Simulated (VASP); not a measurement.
# Al3Ni (Pnma) in VASP: further runs, part 2 of 2

VASP 6.6.1. The steps go on from the part before.

## Step 4: Single point, PBEsol

This run uses another cell than the first one, of 14.35 Å³/atom.

INCAR

```
ALGO     = Fast           # electronic algorithm
EDIFF    = 1E-6           # SCF threshold, eV
ENCUT    = 520            # plane-wave cutoff, eV
GGA      = PS             # functional
ISIF     = 2              # what is computed and relaxed
ISMEAR   = 0              # smearing method
LASPH    = T              # aspherical terms in the spheres
LCHARG   = F              # write CHGCAR
LREAL    = Auto         
LWAVE    = F              # write WAVECAR
NBANDS   = 52             # bands
NELM     = 100            # most SCF steps
PREC     = Accurate       # precision mode
SIGMA    = 0.1            # smearing width, eV
```

KPOINTS

```
k-points
0
Gamma
  6 6 8
```

POSCAR

```
Al3Ni
1.0
    6.5891429777      0.0000000000      0.0000000000
    0.0000000000      7.3176414213      0.0000000000
    0.0000000000      0.0000000000      4.7625742910
Al Ni
12 4
Direct
    0.0099261621      0.2500000000      0.9149223052
    0.1711742343      0.4437332107      0.3661497430
    0.1711742343      0.0562667893      0.3661497430
    0.3288257657      0.5562667893      0.8661497430
    0.6711742343      0.4437332107      0.1338502570
    0.8288257657      0.9437332107      0.6338502570
    0.6711742343      0.0562667893      0.1338502570
    0.8288257657      0.5562667893      0.6338502570
    0.3288257657      0.9437332107      0.8661497430
    0.5099261621      0.2500000000      0.5850776948
    0.9900738379      0.7500000000      0.0850776948
    0.4900738379      0.7500000000      0.4149223052
    0.8707612757      0.2500000000      0.4424069748
    0.3707612757      0.2500000000      0.0575930252
    0.1292387243      0.7500000000      0.5575930252
    0.6292387243      0.7500000000      0.9424069748
```

The run is started by

```console
> cat potpaw_PBE.64/Al/POTCAR potpaw_PBE.64/Ni/POTCAR > POTCAR
> mpirun -np 1 vasp_std > vasp.out
```

It took 40 min on 1 thread of Oxide Virtual Turin-like, shared host; peak memory 0.65 GiB.

It converged, with:

```
Free energy            : -80.3316 eV
Pressure               : 0.1 GPa
Largest force          : 0.012 eV/Å
Band gap on the k mesh : zero (bands 38 and 39 overlap by 1.86 eV)
```

Forces on the atoms (eV/Å):
```
Al  -0.005  0.000 -0.011
Al   0.005  0.003  0.000
Al   0.005 -0.003  0.000
Al  -0.005 -0.003  0.000
Al   0.005  0.003  0.000
Al  -0.005  0.003  0.000
Al   0.005 -0.003  0.000
Al  -0.005 -0.003  0.000
Al  -0.005  0.003  0.000
Al  -0.005  0.000  0.011
Al   0.005  0.000  0.011
Al   0.005  0.000 -0.011
Ni   0.001  0.000 -0.004
Ni   0.001  0.000  0.004
Ni  -0.001  0.000  0.004
Ni  -0.001  0.000 -0.004
```

Stress tensor (GPa, compression positive):
```
0.00 0.00 0.00
0.00 0.08 0.00
0.00 0.00 0.13
```

Levels at points of the mesh, in eV from the Fermi level:
```tsv
k point	band 34	band 35	band 36	band 37	band 38	band 39	band 40	band 41	band 42	band 43
(0.00, 0.00, 0.00)	-0.93	-0.75	-0.68	-0.54	-0.45	-0.33	0.45	1.70	1.73	2.06
(0.50, 0.00, 0.00)	-1.32	-0.70	-0.70	-0.46	-0.46	-0.11	-0.11	0.64	0.64	0.76
(0.00, 0.50, 0.00)	-1.56	-0.63	-0.63	-0.57	-0.57	0.52	0.52	0.63	0.63	1.35
(0.50, 0.50, 0.00)	-1.35	-1.35	-1.35	-0.89	-0.89	-0.89	-0.89	2.37	2.37	2.37
(0.00, 0.00, 0.50)	-1.74	-1.44	-1.44	-1.02	-1.02	1.45	1.45	2.68	2.68	3.51
(0.50, 0.00, 0.50)	-1.88	-0.30	-0.30	0.98	0.98	1.07	1.07	1.39	1.39	2.39
(0.00, 0.50, 0.50)	-2.03	-1.39	-1.39	0.16	0.16	0.60	0.60	1.20	1.20	1.72
(0.50, 0.50, 0.50)	-1.33	-1.33	-1.33	-0.52	-0.52	-0.52	-0.52	0.89	0.89	0.89
```

Caveat: the PAW data sets were made with another functional, which shifts forces and pressure a little. Spin polarisation is off, so any magnetic state and its effect on volume and gap are missing.

## Step 5: Relaxation of shape and atoms at fixed volume, PBEsol (14.78 Å³/atom)

This run uses another cell than the first one, of 14.78 Å³/atom.

INCAR

```
SYSTEM = Al3Ni
PREC = Accurate ; ENCUT = 600
EDIFF = 1E-6 ; ISMEAR = 0
SIGMA = 0.1 ; LREAL = Auto
LASPH = .True. ; NELM = 100
ALGO = Fast ; ISIF = 4
LWAVE = .False. ; LCHARG = .False.
GGA = PS ; IBRION = 2
NSW = 50 ; EDIFFG = -0.01
KPAR = 4
```

KPOINTS

```
Automatic mesh
0
Gamma
  6 6 8
  0 0 0
```

POSCAR: that of step 4 with these lines changed.

```diff
@@ -2,5 +2,5 @@
 1.0
-    6.5891429777      0.0000000000      0.0000000000
-    0.0000000000      7.3176414213      0.0000000000
-    0.0000000000      0.0000000000      4.7625742910
+    6.6543862602      0.0000000000      0.0000000000
+    0.0000000000      7.3900980288      0.0000000000
+    0.0000000000      0.0000000000      4.8097315587
 Al Ni
```

The run is started by

```console
> cat potpaw_PBE.64/Al/POTCAR potpaw_PBE.64/Ni/POTCAR > POTCAR
> mpirun -np 4 vasp_std > vasp.out
```

It took 29 min on 4 MPI ranks of Oxide Virtual Turin-like, shared host; peak memory 0.82 GiB.

Results (log left out):

```
Free energy                  : -80.2626 eV
Energy gained by relaxing    : 0.0 meV/atom
Ionic steps                  : 4
Pressure after relaxing      : -3.3 GPa
Largest force after relaxing : 0.008 eV/Å
Band gap on the k mesh       : zero (bands 38 and 39 overlap by 1.82 eV)
```

Forces in eV/Å, atoms in the order of the input:
```
Al  -0.005  0.000 -0.003
Al  -0.002  0.002 -0.006
Al  -0.002 -0.002 -0.006
Al   0.002 -0.002 -0.006
Al  -0.002  0.002  0.006
Al   0.002  0.002  0.006
Al  -0.002 -0.002  0.006
Al   0.002 -0.002  0.006
Al   0.002  0.002 -0.006
Al  -0.005  0.000  0.003
Al   0.005  0.000  0.003
Al   0.005  0.000 -0.003
Ni  -0.008  0.000  0.001
Ni  -0.008  0.000 -0.001
Ni   0.008  0.000 -0.001
Ni   0.008  0.000  0.001
```

Step by step:
| step | energy change (eV) | largest force (eV/Å) | pressure (GPa) | volume (Å³) |
| --- | --- | --- | --- | --- |
| 1 | 0.0000 | 0.0144 | -3.29 | 236.53 |
| 2 | -0.0002 | 0.0118 | -3.32 | 236.53 |
| 3 | -0.0003 | 0.0106 | -3.32 | 236.53 |
| 4 | -0.0004 | 0.0076 | -3.33 | 236.53 |

Final structure:
```
Al Ni
1.0
     6.65083    0.00000    0.00000
     0.00000    7.38622    0.00000
     0.00000    0.00000    4.81483
Al Ni
12 4
Direct
  0.00967 0.25000 0.91468
  0.17098 0.44372 0.36596
  0.17098 0.05628 0.36596
  0.32902 0.55628 0.86596
  0.67098 0.44372 0.13404
  0.82902 0.94372 0.63404
  0.67098 0.05628 0.13404
  0.82902 0.55628 0.63404
  0.32902 0.94372 0.86596
  0.50967 0.25000 0.58532
  0.99033 0.75000 0.08532
  0.49033 0.75000 0.41468
  0.87058 0.25000 0.44228
  0.37058 0.25000 0.05772
  0.12942 0.75000 0.55772
  0.62942 0.75000 0.94228
```

Levels at points of the mesh, in eV from the Fermi level:
```csv
k point,band 36,band 37,band 38,band 39,band 40,band 41
"(0.00, 0.00, 0.00)",-0.68,-0.53,-0.44,-0.31,0.40,1.68
"(0.50, 0.00, 0.00)",-0.69,-0.44,-0.44,-0.09,-0.09,0.59
"(0.00, 0.50, 0.00)",-0.63,-0.55,-0.55,0.49,0.49,0.61
"(0.50, 0.50, 0.00)",-1.32,-0.88,-0.88,-0.88,-0.88,2.31
"(0.00, 0.00, 0.50)",-1.41,-0.99,-0.99,1.42,1.42,2.62
"(0.50, 0.00, 0.50)",-0.28,0.94,0.94,1.06,1.06,1.37
"(0.00, 0.50, 0.50)",-1.35,0.16,0.16,0.59,0.59,1.19
"(0.50, 0.50, 0.50)",-1.29,-0.50,-0.50,-0.50,-0.50,0.84
```

Caveat: the PAW data sets were made with another functional, which shifts forces and pressure a little. Spin polarisation is off, so any magnetic state and its effect on volume and gap are missing.

## Step 6: Overview

| task | cell | cutoff (eV) | gap on the mesh (eV) | pressure (GPa) | largest force (eV/Å) |
| --- | --- | --- | --- | --- | --- |
| relaxation of shape and atoms at fixed volume | relaxed from a = 6.523, b = 7.244, c = 4.714 Å, 16 atoms | 600 | none | 4.0 | 0.01 |
| single point | a = 6.589, b = 7.318, c = 4.763 Å, 16 atoms | 520 | none | 0.1 | 0.01 |
| relaxation of shape and atoms at fixed volume | relaxed from a = 6.654, b = 7.390, c = 4.810 Å, 16 atoms | 600 | none | -3.3 | 0.01 |

Alike in all rows: level PBEsol; potentials or basis VASP PAW PBE potentials, release 64 (Al, Ni); no spin polarisation; k mesh 6 × 6 × 8; smearing gaussian 0.1 eV.

Caveats: the PAW data sets were made with another functional, which shifts forces and pressure a little.

Absolute energies hang on the potentials; compare differences alone.
